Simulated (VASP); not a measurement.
# RaS (Pm-3m) in VASP: a series of runs

Runs on RaS. Level: PBEsol. Tasks: single point.

All numbers are computed with VASP 6.6.1; they aren't measurements. Logs are shortened: lines on timing, memory, paths and dates and some standing lists are left out, and cuts for length are marked.

## 1. The cell of the first run

It takes space group Pm-3m (No. 221, cubic). Conventional cell: a = 4.101 Å, b = 4.101 Å, c = 4.101 Å, α = 90.00°, β = 90.00°, γ = 90.00°. Ra (site symmetry m-3m) has 8 S at 3.55 Å and 6 Ra at 4.10 Å within 4.7 Å. S (site symmetry m-3m) has 8 Ra at 3.55 Å and 6 S at 4.10 Å within 4.7 Å.

## 2. Single point, PBEsol

File INCAR:

```
SYSTEM = RaS
  PREC = Accurate
  ENCUT = 520
  EDIFF = 1E-7
  ISMEAR = 0
  SIGMA = 0.1
  LREAL = .FALSE.
  LASPH = .TRUE.
  NELM = 60
  ALGO = Fast
  ISIF = 2
  LWAVE = .FALSE.
  LCHARG = .TRUE.
  GGA = PS
  LELF = .TRUE.
  LVHAR = .TRUE.
  NBANDS = 15
```

File KPOINTS:

```
regular mesh
0
G
  4 4 4
  0 0 0
```

File POSCAR:

```
RaS
1.0
    4.1009341857      0.0000000000      0.0000000000
    0.0000000000      4.1009341857      0.0000000000
    0.0000000000      0.0000000000      4.1009341857
Ra S
1 1
Direct
    0.0000000000      0.0000000000      0.0000000000
    0.5000000000      0.5000000000      0.5000000000
```

Potentials or basis: VASP PAW PBE potentials, release 64 (Ra_sv, S).

Run with:

```sh
cat potpaw_PBE.64/Ra_sv/POTCAR potpaw_PBE.64/S/POTCAR > POTCAR
mpirun -np 1 vasp_std > vasp.out
```

OUTCAR:

```text
SYSTEM = RaS
   PREC = Accurate
   ENCUT = 520
   EDIFF = 1E-7
   ISMEAR = 0
   LREAL = .FALSE.
   LASPH = .TRUE.
   NELM = 60
   ISIF = 2
   GGA = PS

 ion  position               nearest neighbor table
   1  0.000  0.000  0.000-
   2  0.500  0.500  0.500-

  LATTYP: Found a simple cubic cell.
 ALAT       =     4.1009341857

  Lattice vectors:

 A1 = (   4.1009341857,   0.0000000000,   0.0000000000)
 A2 = (   0.0000000000,   4.1009341857,   0.0000000000)
 A3 = (   0.0000000000,   0.0000000000,   4.1009341857)

Analysis of symmetry for initial positions (statically):
=====================================================================
 Subroutine PRICEL returns:
 Original cell was already a primitive cell.

 Routine SETGRP: Setting up the symmetry group for a
 simple cubic supercell.

 Subroutine GETGRP returns: Found 48 space group operations
 (whereof 48 operations were pure point group operations)
 out of a pool of 48 trial point group operations.

The static configuration has the point symmetry O_h .

Analysis of symmetry for dynamics (positions and initial velocities):
=====================================================================
 Subroutine PRICEL returns:
 Original cell was already a primitive cell.

 Routine SETGRP: Setting up the symmetry group for a
 simple cubic supercell.

 Subroutine GETGRP returns: Found 48 space group operations
 (whereof 48 operations were pure point group operations)
 out of a pool of 48 trial point group operations.

The dynamic configuration has the point symmetry O_h .

 Subroutine INISYM returns: Found 48 space group operations
 (whereof 48 operations are pure point group operations),
 and found     1 'primitive' translations

----------------------------------------------------------------------------------------

                                     Primitive cell

  volume of cell :      68.9681

  direct lattice vectors                    reciprocal lattice vectors
     4.100934186  0.000000000  0.000000000     0.243846878  0.000000000  0.000000000
     0.000000000  4.100934186  0.000000000     0.000000000  0.243846878  0.000000000
     0.000000000  0.000000000  4.100934186     0.000000000  0.000000000  0.243846878

  length of vectors
     4.100934186  4.100934186  4.100934186     0.243846878  0.243846878  0.243846878

  position of ions in fractional coordinates (direct lattice)
     0.000000000  0.000000000  0.000000000
     0.500000000  0.500000000  0.500000000

  ion indices of the primitive-cell ions
   primitive index   ion index
                 1           1
                 2           2

----------------------------------------------------------------------------------------

 KPOINTS: regular mesh

Automatic generation of k-mesh.
 Grid dimensions read from file:
 generate k-points for:    4    4    4

 Generating k-lattice:

  Cartesian coordinates                     Fractional coordinates (reciprocal lattice)
     0.060961720  0.000000000  0.000000000     0.250000000  0.000000000  0.000000000
     0.000000000  0.060961720  0.000000000     0.000000000  0.250000000  0.000000000
     0.000000000  0.000000000  0.060961720     0.000000000  0.000000000  0.250000000

  Length of vectors
     0.060961720  0.060961720  0.060961720

  Shift w.r.t. Gamma in fractional coordinates (k-lattice)
     0.000000000  0.000000000  0.000000000

 Subroutine IBZKPT returns following result:
 ===========================================

 Found     10 irreducible k-points:

 Following reciprocal coordinates:
            Coordinates               Weight
  0.000000  0.000000  0.000000      1.000000
  0.250000  0.000000  0.000000      6.000000
  0.500000  0.000000  0.000000      3.000000
  0.250000  0.250000  0.000000     12.000000
  0.500000  0.250000  0.000000     12.000000
  0.500000  0.500000  0.000000      3.000000
  0.250000  0.250000  0.250000      8.000000
  0.500000  0.250000  0.250000     12.000000
  0.500000  0.500000  0.250000      6.000000
  0.500000  0.500000  0.500000      1.000000
   k-points           NKPTS =     10   k-points in BZ     NKDIM =     10   number of bands    NBANDS=     15
   number of dos      NEDOS =    301   number of ions     NIONS =      2
   total plane-waves  NPLWV =  32768
   dimension x,y,z NGX =    32 NGY =   32 NGZ =   32
   dimension x,y,z NGXF=    64 NGYF=   64 NGZF=   64
   ions per type =               1   1
   NGX,Y,Z   is equivalent  to a cutoff of  12.97, 12.97, 12.97 a.u.
   NGXF,Y,Z  is equivalent  to a cutoff of  25.94, 25.94, 25.94 a.u.
 SYSTEM =  RaS
   PREC   = accura    normal or accurate (medium, high low for compatibility)
   ISTART =      0    job   : 0-new  1-cont  2-samecut
   ICHARG =      2    charge: 1-file 2-atom 10-const
   ISPIN  =      1    spin polarized calculation?
   LNONCOLLINEAR =      F non collinear calculations
   LSORBIT =      F    spin-orbit coupling
   LASPH  =      T    aspherical Exc in radial PAW
   ENCUT  =  520.0 eV  38.22 Ry    6.18 a.u.   7.63  7.63  7.63*2*pi/ulx,y,z
   NELM   =     60;   NELMIN=  2; NELMDL= -5     # of ELM steps
   EDIFF  = 0.1E-06   stopping-criterion for ELM
   LREAL  =      F    real-space projection
   EDIFFG = 0.1E-05   stopping-criterion for IOM
   NSW    =      0    number of steps for IOM
   IBRION =     -1    ionic relax: 0-MD 1-quasi-New 2-CG
   NFREE  =      0    steps in history (QN), initial steepest desc. (CG)
   ISIF   =      2    stress and relaxation
   ISYM   =      2    0-nonsym 1-usesym 2-fastsym
   POTIM  = 0.5000    time-step for ionic-motion
   TEBEG  =    0.0;   TEEND  =   0.0 temperature during run
   PSTRESS=    0.0 pullay stress
   NELECT =      16.0000    total number of electrons
   NUPDOWN=      -1.0000    fix difference up-down
   EMIN   =  10.00;   EMAX   =-10.00  energy-range for DOS
   EFERMI =   0.00;   METHOD = LEGACY
   ISMEAR =     0;   SIGMA  =   0.10  broadening in eV -4-tet -1-fermi 0-gaus
   EFERMI_NEDOS =   21; number of points for ismear=-14 and -15
   IALGO  =     68    algorithm
   IMIX   =      4    mixing-type and parameters
     AMIX     =   0.40;   BMIX     =  1.00
     AMIX_MAG =   1.60;   BMIX_MAG =  1.00
  volume/ion in A,a.u.               =      34.48       232.71
  Fermi-wavevector in a.u.,A,eV,Ry     =   1.005924  1.900922 13.767517  1.011884
  Thomas-Fermi vector in A             =   2.138635
   LORBIT       =      0    0 simple, 1 ext, 2 COOP (PROOUT), +10 PAW based schemes
   GGA     = PS    functional components
   LHFCALC =     F    Hartree Fock is set to
   AEXX    =    0.0000 exact exchange contribution
   IVDW    =     0    specifies the selected vdW correction
   LEPSILON=     F    determine dielectric tensor
   LRPA    =     F    only Hartree local field effects (RPA)
 non-spin polarized calculation
 RMM-DIIS sequential band-by-band and
 Gauss-broadening in eV      SIGMA  =   0.10
  energy-cutoff  :      520.00
  volume of cell :       68.97
 maximum number of plane-waves:      1877
 NGX is ok and might be reduce to    32
   NGX = 15   NGY = 15   NGZ = 15

 number of electron      15.9999997 magnetization

 Free energy of the ion-electron system (eV)
  ---------------------------------------------------
  ext. energy  EPLUGINS =         0.00000000
  ---------------------------------------------------
  free energy    TOTEN  =        -9.40640667 eV

  energy without entropy =       -9.40640667  energy(sigma->0) =       -9.40640667

 E-fermi :   3.4680     XC(G=0):  -9.1316

 val. band max:        2.9305418233   @ k =   0.5000   0.5000   0.0000
 cond. band min:       4.8703566686   @ k =   0.0000   0.0000   0.0000
 fundamental gap:      1.9398148453
 Fermi energy:         3.4680261029

 k-point     1 :       0.0000    0.0000    0.0000
  band No.  band energies     occupation
      1     -26.2056      2.00000
      2      -7.6243      2.00000
      3      -7.5791      2.00000
      4      -7.5791      2.00000
      5      -7.5791      2.00000
      6       2.8962      2.00000
      7       2.8962      2.00000
      8       2.8962      2.00000
      9       4.8704      0.00000
     10       4.8704      0.00000
     11       5.0603      0.00000
     12       9.9975      0.00000
     13       9.9975      0.00000
     14       9.9975      0.00000
     15      11.5323      0.00000

 k-point     2 :       0.2500    0.0000    0.0000
  band No.  band energies     occupation
      1     -26.1863      2.00000
      2      -8.5456      2.00000
      3      -7.5264      2.00000
      4      -7.5264      2.00000
      5      -6.8288      2.00000
      6       1.3483      2.00000
      7       2.6964      2.00000
      8       2.6964      2.00000
      9       5.2426      0.00000
     10       6.5188      0.00000
     11       6.9585      0.00000
     12       9.6346      0.00000
     13       9.6346      0.00000
     14       9.7268      0.00000
     15      10.3025      0.00000

 k-point     3 :       0.5000    0.0000    0.0000
  band No.  band energies     occupation
      1     -26.1667      2.00000
      2      -8.9994      2.00000
      3      -7.4723      2.00000
      4      -7.4723      2.00000
      5      -6.5033      2.00000
      6       0.4276      2.00000
      7       2.4895      2.00000
      8       2.4895      2.00000
      9       5.8166      0.00000
     10       8.3695      0.00000
     11       8.3716      0.00000
     12       9.4369      0.00000
     13      10.0101      0.00000
     14      10.0105      0.00000
     15      10.7301      0.00000

 k-point     4 :       0.2500    0.2500    0.0000
  band No.  band energies     occupation
      1     -26.1673      2.00000
      2      -8.5037      2.00000
      3      -7.9693      2.00000
      4      -7.4789      2.00000
      5      -6.7284      2.00000
      6       1.3578      2.00000
      7       2.2714      2.00000
      8       2.7030      2.00000
      9       5.9687      0.00000
     10       6.8445      0.00000
     11       7.3503      0.00000
     12       8.5014      0.00000
     13       9.4844      0.00000
     14      10.0403      0.00000
     15      10.4427      0.00000

 k-point     5 :       0.5000    0.2500    0.0000
  band No.  band energies     occupation
      1     -26.1481      2.00000
      2      -8.7339      2.00000
      3      -7.9246      2.00000
      4      -7.4305      2.00000
      5      -6.8177      2.00000
      6       1.1476      2.00000
      7       2.1531      2.00000
      8       2.6911      2.00000
      9       5.9601      0.00000
     10       7.2808      0.00000
     11       8.2664      0.00000
     12       8.5758      0.00000
     13       8.6345      0.00000
     14      10.1094      0.00000
     15      10.6872      0.00000

 k-point     6 :       0.5000    0.5000    0.0000
  band No.  band energies     occupation
      1     -26.1294      2.00000
      2      -8.3187      2.00000
      3      -8.3187      2.00000
      4      -7.3879      2.00000
      5      -7.2881      2.00000
      6       1.9572      2.00000
      7       1.9572      2.00000
      8       2.9305      2.00000
      9       5.0609      0.00000
     10       6.2907      0.00000
     11       7.7241      0.00000
     12       7.7241      0.00000
     13      10.9358      0.00000
     14      10.9358      0.00000
     15      12.0497      0.00000

 k-point     7 :       0.2500    0.2500    0.2500
  band No.  band energies     occupation
      1     -26.1486      2.00000
      2      -8.3826      2.00000
      3      -7.9012      2.00000
      4      -7.9012      2.00000
      5      -6.7757      2.00000
      6       1.8727      2.00000
      7       1.8950      2.00000
      8       1.8950      2.00000
      9       7.3067      0.00000
     10       7.3067      0.00000
     11       7.8016      0.00000
     12       8.0920      0.00000
     13       8.8396      0.00000
     14       8.8396      0.00000
     15      12.3040      0.00000

 k-point     8 :       0.5000    0.2500    0.2500
  band No.  band energies     occupation
      1     -26.1298      2.00000
      2      -8.5243      2.00000
      3      -7.8881      2.00000
      4      -7.8307      2.00000
      5      -6.9578      2.00000
      6       1.3427      2.00000
      7       1.5368      2.00000
      8       2.3601      2.00000
      9       6.8913      0.00000
     10       7.3654      0.00000
     11       7.4006      0.00000
     12       9.3367      0.00000
     13       9.7992      0.00000
     14      10.4906      0.00000
     15      11.7437      0.00000

 k-point     9 :       0.5000    0.5000    0.2500
  band No.  band energies     occupation
      1     -26.1113      2.00000
      2      -8.2383      2.00000
      3      -8.2383      2.00000
      4      -7.7926      2.00000
      5      -7.1811      2.00000
      6       1.3658      2.00000
      7       1.3658      2.00000
      8       1.6763      2.00000
      9       6.8763      0.00000
     10       8.1767      0.00000
     11       8.4830      0.00000
     12       8.4830      0.00000
     13      11.1054      0.00000
     14      11.1054      0.00000
     15      12.4430      0.00000

 k-point    10 :       0.5000    0.5000    0.5000
  band No.  band energies     occupation
      1     -26.0931      2.00000
      2      -8.1542      2.00000
      3      -8.1542      2.00000
      4      -8.1542      2.00000
      5      -7.0665      2.00000
      6       0.8608      2.00000
      7       0.8608      2.00000
      8       0.8608      2.00000
      9       9.9083      0.00000
     10       9.9083      0.00000
     11       9.9083      0.00000
     12      10.0958      0.00000
     13      10.0958      0.00000
     14      10.0958      0.00000
     15      12.3462      0.00000

------------------------ aborting loop because EDIFF is reached ----------------------------------------

  FORCE on cell =-STRESS in cart. coord.  units (eV):
  Direction    XX          YY          ZZ          XY          YZ          ZX
  --------------------------------------------------------------------------------------
  -------------------------------------------------------------------------------------
  Total       -2.4133087     -2.4133087     -2.4133087      0.0000000      0.0000000     -0.0000000
  in kB      -56.0628363    -56.0628363    -56.0628363      0.0000000      0.0000000     -0.0000000
  external PRESSURE =     -56.0628363 kB  Pullay stress =       0.0000000 kB

 VOLUME and BASIS-vectors are now :
 -----------------------------------------------------------------------------
  energy-cutoff  :      520.00
  volume of cell :       68.97
      direct lattice vectors                 reciprocal lattice vectors
     4.100934186  0.000000000  0.000000000     0.243846878  0.000000000  0.000000000
     0.000000000  4.100934186  0.000000000     0.000000000  0.243846878  0.000000000
     0.000000000  0.000000000  4.100934186     0.000000000  0.000000000  0.243846878

 POSITION                                       TOTAL-FORCE (eV/Angst)
 -----------------------------------------------------------------------------------
      0.00000      0.00000      0.00000         0.000000      0.000000      0.000000
      2.05047      2.05047      2.05047         0.000000      0.000000      0.000000
 -----------------------------------------------------------------------------------
    total drift:                                0.000000      0.000000     -0.000000

  FREE ENERGIE OF THE ION-ELECTRON SYSTEM (eV)
  ---------------------------------------------------
  free  energy   TOTEN  =        -9.4064066708 eV

  energy  without entropy=       -9.4064066708  energy(sigma->0) =       -9.40640667
```

Run time: 51 s. Hardware: 1 thread of AMD EPYC, shared host; peak memory 0.15 GiB.

Results:

| Item | Value |
| --- | --- |
| Free energy | -9.4064 eV |
| Pressure | -5.6 GPa |
| Band gap on the k mesh | 1.94 eV (least direct gap 1.97 eV) |

Caveat: the cell stands under tension; the PAW data sets were made with another functional, which shifts forces and pressure a little; spin-orbit coupling is left out, which moves the levels of the heavy elements.

## 3. Single point, PBEsol

This run uses another cell than the first one, of 32.76 Å³/atom.

File INCAR:

```
ALGO = Fast ; EDIFF = 1E-7
ENCUT = 520 ; GGA = PS
ISIF = 2 ; ISMEAR = 0
LASPH = T ; LCHARG = F
LREAL = F ; LWAVE = F
NBANDS = 15 ; NELM = 60
PREC = Accurate ; SIGMA = 0.1
```

File KPOINTS:

```
k-points
0
Gamma
  4 4 4
```

File POSCAR:

```
RaS
1.0
    4.0314133962      0.0000000000      0.0000000000
    0.0000000000      4.0314133962      0.0000000000
    0.0000000000      0.0000000000      4.0314133962
Ra S
1 1
Direct
    0.0000000000      0.0000000000      0.0000000000
    0.5000000000      0.5000000000      0.5000000000
```

Potentials or basis: VASP PAW PBE potentials, release 64 (Ra_sv, S).

Run with:

```sh
cat potpaw_PBE.64/Ra_sv/POTCAR potpaw_PBE.64/S/POTCAR > POTCAR
mpirun -np 1 vasp_std > vasp.out
```

Wall time 41 s (1 thread of AMD EPYC, shared host); peak memory 0.14 GiB.

Results (log left out):

| Property | Result |
| --- | --- |
| Free energy | -9.5148 eV |
| Pressure | -4.4 GPa |
| Band gap on the k mesh | 1.90 eV |

Levels at points of the mesh, in eV from the valence-band top:
| k point | band 5 | band 6 | band 7 | band 8 | band 9 | band 10 | band 11 | band 12 |
| --- | --- | --- | --- | --- | --- | --- | --- | --- |
| (0.00, 0.00, 0.00) | -10.34 | 0.00 | 0.00 | 0.00 | 1.90 | 1.90 | 2.44 | 7.31 |
| (0.50, 0.00, 0.00) | -9.30 | -2.62 | -0.47 | -0.47 | 2.92 | 5.41 | 5.76 | 6.89 |
| (0.50, 0.50, 0.00) | -10.11 | -0.96 | -0.96 | 0.00 | 2.19 | 3.47 | 4.89 | 4.89 |
| (0.50, 0.50, 0.50) | -10.02 | -2.22 | -2.22 | -2.22 | 7.34 | 7.34 | 7.34 | 7.49 |

Caveat: the cell stands under tension; the PAW data sets were made with another functional, which shifts forces and pressure a little; spin-orbit coupling is left out, which moves the levels of the heavy elements.
